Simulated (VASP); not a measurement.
# Si54Ni (a cell with a defect) in VASP: a series of runs

Si54Ni (a cell with a defect) is run at these levels: PBE; tasks: single point.

Everything below comes from runs of VASP 6.6.1. Logs are shortened: lines on timing, memory, paths and dates and some standing lists are left out, and cuts for length are marked.

### Step 1. The cell of the first run

The cell holds a defect, 55 atoms: a = 11.604 Å, b = 11.604 Å, c = 11.604 Å, α = 60.00°, β = 60.00°, γ = 60.00°.

### Step 2. Single point, PBE

Contents of INCAR:

```
SYSTEM = Si54Ni
PREC     = Accurate       ! precision mode
ENCUT    = 520            ! plane-wave cutoff, eV
EDIFF    = 1E-6           ! SCF threshold, eV
ISMEAR   = 0              ! smearing method
SIGMA    = 0.02           ! smearing width, eV
LREAL    = Auto         
LASPH    = .TRUE.         ! aspherical terms in the spheres
NELM     = 100            ! most SCF steps
ALGO     = Normal         ! electronic algorithm
ISIF     = 2              ! what is computed and relaxed
LWAVE    = .FALSE.        ! write WAVECAR
LCHARG   = .FALSE.        ! write CHGCAR
GGA      = PE             ! functional
NBANDS   = 146            ! bands
LUSENCCL = .FALSE.
```

Contents of KPOINTS:

```
regular mesh
0
G
  2 2 2
  0 0 0
```

Contents of POSCAR:

```
Si54Ni
1.0
    8.2051406440      0.0000000000      8.2051406440
    8.2051406440      8.2051406440      0.0000000000
    0.0000000000      8.2051406440      8.2051406440
Si Ni
54 1
Direct
    0.2493231486      0.2493240017      0.2523774533
    0.2507146543      0.5827004323      0.2504225204
    0.2507079512      0.9165338324      0.2504054579
    0.5827148744      0.2507074027      0.2504056407
    0.5834912170      0.5834646483      0.2499300852
    0.5827277322      0.9165495543      0.2503641423
    0.9165546730      0.2506945450      0.2503870548
    0.9165627777      0.5827218213      0.2503628626
    0.9189758381      0.9190050880      0.2433364749
    0.2502508597      0.2502264847      0.5837617791
    0.2502013176      0.5830522849      0.5840466615
    0.2502741378      0.9161035534      0.5837346010
    0.5830769645      0.2501989410      0.5840300256
    0.5830716020      0.5830410114      0.5840122318
    0.5852118456      0.9179226569      0.5792922640
    0.9161123893      0.2502533581      0.5837424619
    0.9179304569      0.5852217175      0.5792770296
    0.9179262522      0.9179156491      0.5792791624
    0.2492440518      0.2492218706      0.9189368991
    0.2492449050      0.5829291303      0.9189476241
    0.2575230080      0.9127604053      0.9172781829
    0.5829476553      0.2492206519      0.9189561553
    0.5835428919      0.5835857919      0.9157200133
    0.5835259513      0.9174908544      0.9157128227
    0.9127341413      0.2575896126      0.9172474095
    0.9175022497      0.5835410029      0.9157104462
    0.9127648538      0.9127750912      0.9171857408
    0.1663671056      0.1663399275      0.1683887650
    0.1663855696      0.4992490900      0.1683982103
    0.1695563258      0.8321939618      0.1664014743
    0.4992437275      0.1663691165      0.1684073509
    0.5005830708      0.5005741739      0.1658807032
    0.5005763677      0.8333191101      0.1658783876
    0.8322044431      0.1695682695      0.1663736868
    0.8333476898      0.5005610724      0.1658713798
    0.8322230899      0.8322169962      0.1663078744
    0.1659930109      0.1659830171      0.5023880978
    0.1677198551      0.4997992329      0.4998545641
    0.1677209520      0.8329812122      0.4998387204
    0.4998267157      0.1677143098      0.4998353688
    0.5000924637      0.5000841763      0.5000699169
    0.4998573672      0.8329753622      0.4997987454
    0.8330040637      0.1677101661      0.4998178188
    0.8330010778      0.4998377454      0.4997977704
    0.8352872665      0.8353000634      0.4944430176
    0.1679711610      0.1679355735      0.8325162598
    0.1673205323      0.4994395194      0.8341571214
    0.1680066875      0.8319032904      0.8324915801
    0.4994668194      0.1673076136      0.8341440808
    0.4994690741      0.4994401897      0.8341304917
    0.5048022550      0.8333806569      0.8287438077
    0.8319148685      0.1679790219      0.8324952364
    0.8333386101      0.5048829362      0.8287256483
    0.8333280679      0.8333475679      0.8287400905
    0.0270256184      0.0270457277     -0.0807999556
```

Potentials or basis: VASP PAW PBE potentials, release 64 (Si, Ni).

Started as:

```sh
> cat potpaw_PBE.64/Si/POTCAR potpaw_PBE.64/Ni/POTCAR > POTCAR
> mpirun -np 1 vasp_std > vasp.out
```

OUTCAR:

```text
SYSTEM = Si54Ni
   PREC = Accurate
   ENCUT = 520
   EDIFF = 1E-6
   ISMEAR = 0
   LREAL = Auto
   LASPH = .TRUE.
   NELM = 100
   ISIF = 2
   GGA = PE

 ion  position               nearest neighbor table
   1  0.249  0.249  0.252-  31 2.37  29 2.37  28 2.37  37 2.37
   2  0.251  0.583  0.250-  38 2.36  30 2.36  29 2.37  32 2.37
   3  0.251  0.917  0.250-  39 2.36  30 2.36  28 2.37  33 2.37
   4  0.583  0.251  0.250-  40 2.36  34 2.36  31 2.37  32 2.37
   5  0.583  0.583  0.250-  32 2.37  33 2.37  35 2.37  41 2.37
   6  0.583  0.917  0.250-  42 2.36  36 2.36  31 2.37  33 2.37
   7  0.917  0.251  0.250-  43 2.36  34 2.36  28 2.37  35 2.37
   8  0.917  0.583  0.250-  44 2.36  36 2.36  29 2.37  35 2.37
   9  0.919  0.919  0.243-  34 2.37  36 2.37  30 2.38  45 2.38  55 3.07
  10  0.250  0.250  0.584-  46 2.36  38 2.36  40 2.36  37 2.37
  11  0.250  0.583  0.584-  41 2.37  38 2.37  39 2.37  47 2.37
  12  0.250  0.916  0.584-  48 2.36  39 2.36  42 2.36  37 2.37
  13  0.583  0.250  0.584-  41 2.37  43 2.37  40 2.37  49 2.37
  14  0.583  0.583  0.584-  41 2.37  44 2.37  42 2.37  50 2.37
  15  0.585  0.918  0.579-  51 2.36  40 2.37  42 2.37  45 2.37
  16  0.916  0.250  0.584-  52 2.36  43 2.36  44 2.36  37 2.37
  17  0.918  0.585  0.579-  53 2.36  38 2.37  44 2.37  45 2.37
[... 26 lines left out ...]
  44  0.833  0.500  0.500-   8 2.36  16 2.36  17 2.37  14 2.37
  45  0.835  0.835  0.494-  15 2.37  17 2.37  18 2.37   9 2.38
  46  0.168  0.168  0.833-  10 2.36  19 2.36  55 2.40  21 2.42  25 2.42
  47  0.167  0.499  0.834-  26 2.37  11 2.37  20 2.37  19 2.37
  48  0.168  0.832  0.832-  12 2.36  20 2.36  55 2.40  21 2.42  27 2.42
  49  0.499  0.167  0.834-  24 2.37  13 2.37  22 2.37  19 2.37
  50  0.499  0.499  0.834-  23 2.37  14 2.37  22 2.37  20 2.37
  51  0.505  0.833  0.829-  21 2.34  15 2.36  23 2.37  24 2.37
  52  0.832  0.168  0.832-  16 2.36  22 2.36  55 2.40  25 2.42  27 2.42
  53  0.833  0.505  0.829-  25 2.34  17 2.36  23 2.37  26 2.37
  54  0.833  0.833  0.829-  27 2.34  18 2.36  24 2.37  26 2.37
  55  0.027  0.027  0.919-  21 2.31  27 2.31  25 2.31  52 2.40  46 2.40  48 2.40   9 3.07

  LATTYP: Found a face centered cubic cell.
 ALAT       =    16.4102812880

  Lattice vectors:

 A1 = (   8.2051406440,   0.0000000000,   8.2051406440)
 A2 = (   8.2051406440,   8.2051406440,   0.0000000000)
 A3 = (   0.0000000000,   8.2051406440,   8.2051406440)

Analysis of symmetry for initial positions (statically):
=====================================================================
 Subroutine PRICEL returns:
 Original cell was already a primitive cell.

 Routine SETGRP: Setting up the symmetry group for a
 face centered cubic supercell.

 Subroutine GETGRP returns: Found  1 space group operations
 (whereof  1 operations were pure point group operations)
 out of a pool of 48 trial point group operations.

The static configuration has the point symmetry C_1 .

Analysis of symmetry for dynamics (positions and initial velocities):
=====================================================================
 Subroutine PRICEL returns:
 Original cell was already a primitive cell.

 Routine SETGRP: Setting up the symmetry group for a
 face centered cubic supercell.

 Subroutine GETGRP returns: Found  1 space group operations
 (whereof  1 operations were pure point group operations)
 out of a pool of 48 trial point group operations.

The dynamic configuration has the point symmetry C_1 .

 Subroutine INISYM returns: Found  1 space group operations
 (whereof  1 operations are pure point group operations),
 and found     1 'primitive' translations

----------------------------------------------------------------------------------------

                                     Primitive cell

  volume of cell :    1104.8112

  direct lattice vectors                    reciprocal lattice vectors
     8.205140644  0.000000000  8.205140644     0.060937408 -0.060937408  0.060937408
[... 132 lines left out ...]
     0.030468704 -0.030468704  0.030468704     0.500000000  0.000000000  0.000000000
     0.030468704  0.030468704 -0.030468704     0.000000000  0.500000000  0.000000000
    -0.030468704  0.030468704  0.030468704     0.000000000  0.000000000  0.500000000

  Length of vectors
     0.052773343  0.052773343  0.052773343

  Shift w.r.t. Gamma in fractional coordinates (k-lattice)
     0.000000000  0.000000000  0.000000000

 Subroutine IBZKPT returns following result:
 ===========================================

 Found      8 irreducible k-points:

 Following reciprocal coordinates:
            Coordinates               Weight
  0.000000  0.000000  0.000000      1.000000
  0.500000  0.000000  0.000000      1.000000
  0.000000  0.500000  0.000000      1.000000
  0.000000  0.000000  0.500000      1.000000
  0.500000  0.500000  0.500000      1.000000
  0.500000  0.500000  0.000000      1.000000
  0.000000  0.500000  0.500000      1.000000
  0.500000  0.000000  0.500000      1.000000
   k-points           NKPTS =      8   k-points in BZ     NKDIM =      8   number of bands    NBANDS=    146
   number of dos      NEDOS =    301   number of ions     NIONS =     55
   total plane-waves  NPLWV = 729000
   dimension x,y,z NGX =    90 NGY =   90 NGZ =   90
   dimension x,y,z NGXF=   180 NGYF=  180 NGZF=  180
   ions per type =              54   1
   NGX,Y,Z   is equivalent  to a cutoff of  12.89, 12.89, 12.89 a.u.
   NGXF,Y,Z  is equivalent  to a cutoff of  25.79, 25.79, 25.79 a.u.
 SYSTEM =  Si54Ni
   PREC   = accura    normal or accurate (medium, high low for compatibility)
   ISTART =      0    job   : 0-new  1-cont  2-samecut
   ICHARG =      2    charge: 1-file 2-atom 10-const
   ISPIN  =      1    spin polarized calculation?
   LNONCOLLINEAR =      F non collinear calculations
   LSORBIT =      F    spin-orbit coupling
   LASPH  =      T    aspherical Exc in radial PAW
   ENCUT  =  520.0 eV  38.22 Ry    6.18 a.u.  21.58 21.58 21.58*2*pi/ulx,y,z
   NELM   =    100;   NELMIN=  2; NELMDL= -5     # of ELM steps
   EDIFF  = 0.1E-05   stopping-criterion for ELM
   LREAL  =      T    real-space projection
   EDIFFG = 0.1E-04   stopping-criterion for IOM
   NSW    =      0    number of steps for IOM
   IBRION =     -1    ionic relax: 0-MD 1-quasi-New 2-CG
   NFREE  =      0    steps in history (QN), initial steepest desc. (CG)
   ISIF   =      2    stress and relaxation
   ISYM   =      2    0-nonsym 1-usesym 2-fastsym
   POTIM  = 0.5000    time-step for ionic-motion
   TEBEG  =    0.0;   TEEND  =   0.0 temperature during run
   PSTRESS=    0.0 pullay stress
   NELECT =     226.0000    total number of electrons
   NUPDOWN=      -1.0000    fix difference up-down
   EMIN   =  10.00;   EMAX   =-10.00  energy-range for DOS
   EFERMI =   0.00;   METHOD = LEGACY
   ISMEAR =     0;   SIGMA  =   0.02  broadening in eV -4-tet -1-fermi 0-gaus
   EFERMI_NEDOS =   21; number of points for ismear=-14 and -15
   IALGO  =     38    algorithm
   IMIX   =      4    mixing-type and parameters
     AMIX     =   0.40;   BMIX     =  1.00
     AMIX_MAG =   1.60;   BMIX_MAG =  1.00
  volume/ion in A,a.u.               =      20.09       135.56
  Fermi-wavevector in a.u.,A,eV,Ry     =   0.964602  1.822834 12.659644  0.930458
  Thomas-Fermi vector in A             =   2.094248
   LORBIT       =      0    0 simple, 1 ext, 2 COOP (PROOUT), +10 PAW based schemes
   GGA     = PE    functional components
   LHFCALC =     F    Hartree Fock is set to
   AEXX    =    0.0000 exact exchange contribution
   IVDW    =     0    specifies the selected vdW correction
   LEPSILON=     F    determine dielectric tensor
   LRPA    =     F    only Hartree local field effects (RPA)
 non-spin polarized calculation
 Gauss-broadening in eV      SIGMA  =   0.02
  energy-cutoff  :      520.00
  volume of cell :     1104.81
 maximum number of plane-waves:     29794
 NGX is ok and might be reduce to    90

 number of electron     226.0000010 magnetization

 Free energy of the ion-electron system (eV)
  ---------------------------------------------------
  ext. energy  EPLUGINS =         0.00000000
  ---------------------------------------------------
  free energy    TOTEN  =      -297.20988637 eV

  energy without entropy =     -297.20988637  energy(sigma->0) =     -297.20988637

 E-fermi :   6.0038     XC(G=0):  -9.3992

 val. band max:        5.9059995784   @ k =   0.0000   0.0000   0.0000
 cond. band min:       6.2054206466   @ k =   0.0000   0.0000   0.0000
 fundamental gap:      0.2994210682
 Fermi energy:         6.0038137429

 k-point     1 :       0.0000    0.0000    0.0000
  band No.  band energies     occupation
      1      -6.1357      2.00000
      2      -4.9632      2.00000
      3      -4.7800      2.00000
      4      -4.7796      2.00000
      5      -4.7549      2.00000
      6      -4.7412      2.00000
[... 1013 lines left out ...]
    124       7.7814      0.00000
    125       7.8348      0.00000
 [bands above 125 left out]

------------------------ aborting loop because EDIFF is reached ----------------------------------------

  FORCE on cell =-STRESS in cart. coord.  units (eV):
  Direction    XX          YY          ZZ          XY          YZ          ZX
  --------------------------------------------------------------------------------------
  -------------------------------------------------------------------------------------
  Total        2.0356173      2.0450755      2.0498112     -0.3809829      0.3922378     -0.3854906
  in kB        2.9520155      2.9657315      2.9725992     -0.5524945      0.5688162     -0.5590315
  external PRESSURE =       2.9634488 kB  Pullay stress =       0.0000000 kB

 VOLUME and BASIS-vectors are now :
 -----------------------------------------------------------------------------
  energy-cutoff  :      520.00
  volume of cell :     1104.81
      direct lattice vectors                 reciprocal lattice vectors
     8.205140644  0.000000000  8.205140644     0.060937408 -0.060937408  0.060937408
     8.205140644  8.205140644  0.000000000     0.060937408  0.060937408 -0.060937408
     0.000000000  8.205140644  8.205140644    -0.060937408  0.060937408  0.060937408

 POSITION                                       TOTAL-FORCE (eV/Angst)
 -----------------------------------------------------------------------------------
      4.09147      4.11653      4.11652        -0.001028      0.001665      0.001530
      6.83829      6.83589      4.11190         0.001622     -0.000059      0.004634
      9.57738      9.57490      4.11171         0.000828     -0.000575      0.004147
      6.83835      4.11170      6.83587         0.001520      0.004872     -0.000496
      9.57504      6.83812      6.83834         0.005797      0.000912      0.001777
     12.30178      9.57469      6.83564        -0.003908      0.000210     -0.001056
[... 47 lines left out ...]
     13.67531     13.63766     13.63750         0.000220     -0.002896     -0.001660
      0.44366      7.76408      7.76391        -0.008019      0.008442      0.007345
 -----------------------------------------------------------------------------------
    total drift:                                0.008689      0.012076      0.013377

  FREE ENERGIE OF THE ION-ELECTRON SYSTEM (eV)
  ---------------------------------------------------
  free  energy   TOTEN  =      -297.2098863682 eV

  energy  without entropy=     -297.2098863682  energy(sigma->0) =     -297.20988637
```

Wall time 7.5 min (1 × NVIDIA H100 80GB with 1 thread of Intel Xeon Platinum 8481C at 2.70GHz (Sapphire Rapids), shared host); peak memory 2.3 GiB.

What came out:

```
Free energy            : -297.2099 eV
Pressure               : 0.3 GPa
Largest force          : 0.021 eV/Å
Band gap on the k mesh : 0.30 eV
```

Forces on the atoms (eV/Å):
```
Si  -0.001  0.002  0.002
Si   0.002  0.000  0.005
Si   0.001 -0.001  0.004
Si   0.002  0.005  0.000
Si   0.006  0.001  0.002
Si  -0.004  0.000 -0.001
Si   0.002  0.004  0.000
Si  -0.004 -0.001  0.000
Si   0.008 -0.009 -0.006
Si   0.005 -0.001 -0.001
Si   0.000  0.002  0.003
Si   0.002 -0.005  0.000
Si  -0.001  0.003  0.002
Si  -0.001  0.002  0.002
Si   0.000 -0.001  0.002
Si   0.003 -0.001 -0.005
Si   0.000  0.003 -0.001
Si  -0.004  0.000 -0.001
Si   0.001  0.003  0.003
Si  -0.003  0.000  0.004
Si   0.009 -0.009  0.017
Si  -0.003  0.004  0.000
Si   0.000 -0.004 -0.004
Si   0.004  0.000 -0.002
Si   0.009  0.013 -0.006
Si   0.003 -0.003 -0.001
Si  -0.014 -0.009 -0.006
Si  -0.003  0.000 -0.001
Si  -0.001  0.002 -0.003
Si  -0.006  0.005  0.003
Si   0.000 -0.003  0.002
Si  -0.002 -0.001 -0.001
Si   0.001  0.000 -0.001
Si  -0.005  0.003  0.004
Si   0.000 -0.001  0.000
Si  -0.003  0.006  0.006
Si   0.006 -0.007 -0.007
Si  -0.001  0.001 -0.002
Si  -0.002  0.001 -0.002
Si  -0.001 -0.002  0.001
Si   0.000 -0.002 -0.003
Si   0.000  0.001  0.000
Si  -0.001 -0.002  0.001
Si   0.000  0.000  0.000
Si  -0.003  0.005  0.006
Si   0.013  0.005  0.000
Si  -0.002 -0.001 -0.004
Si  -0.006 -0.013 -0.001
Si  -0.002 -0.003 -0.001
Si   0.003  0.000 -0.001
Si   0.004 -0.002  0.003
Si  -0.004  0.001 -0.014
Si   0.003  0.002 -0.001
Si   0.000 -0.003 -0.002
Ni  -0.008  0.008  0.007
```

Spin polarisation is off, so any magnetic state and its effect on volume and gap are missing.

(Part 1 of 4 ends here.)
